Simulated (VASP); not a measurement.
A run of VASP 6.6.1 is set up as follows.

INCAR

```
SYSTEM = Si4S
  ALGO = Normal
  EDIFF = 1E-6
  ENCUT = 500
  GGA = PE
  GGA_COMPAT = .False.
  ISIF = 2
  ISMEAR = 0
  LASPH = .True.
  LCHARG = .False.
  LREAL = .False.
  LWAVE = .False.
  NBANDS = 19
  NELM = 120
  PREC = Accurate
  SIGMA = 0.1
```

KPOINTS

```
k-points
0
Gamma
  6 6 4
  0 0 0
```

The input POSCAR:

```
Si4S
1.0
    4.0055181100      0.0000000000      0.0000000000
   -2.0027590500      3.4688804400      0.0000000000
    0.0000000000      0.0000000000      5.8797058400
Si S
4 1
Direct
    0.3333333300      0.6666666700      0.7236704900
    0.6666666700      0.3333333300      0.7236704900
    0.6666666700      0.3333333300      0.2763295100
    0.3333333300      0.6666666700      0.2763295100
    0.0000000000      0.0000000000      0.0000000000
```

Potentials or basis: VASP PAW PBE potentials, release 64 (Si, S).

Run with:

```console
$ cat potpaw_PBE.64/Si/POTCAR potpaw_PBE.64/S/POTCAR > POTCAR
$ mpirun -np 1 vasp_std > vasp.out
```

(1) Predict the pressure.

(2) Predict the band gap on the k mesh.

(3) Estimate the largest force.

Answers

(1) 8.7 GPa.

(2) zero (bands 11 and 12 overlap by 2.13 eV).

(3) 0.113 eV/Å.

Caveat: the cell stands under pressure.

Time and hardware: the PBE single point behind this (5 atoms in its input) took 35 s of wall time on one MPI rank of Intel Xeon 8481C. The host was shared with other jobs, which can slow a run.
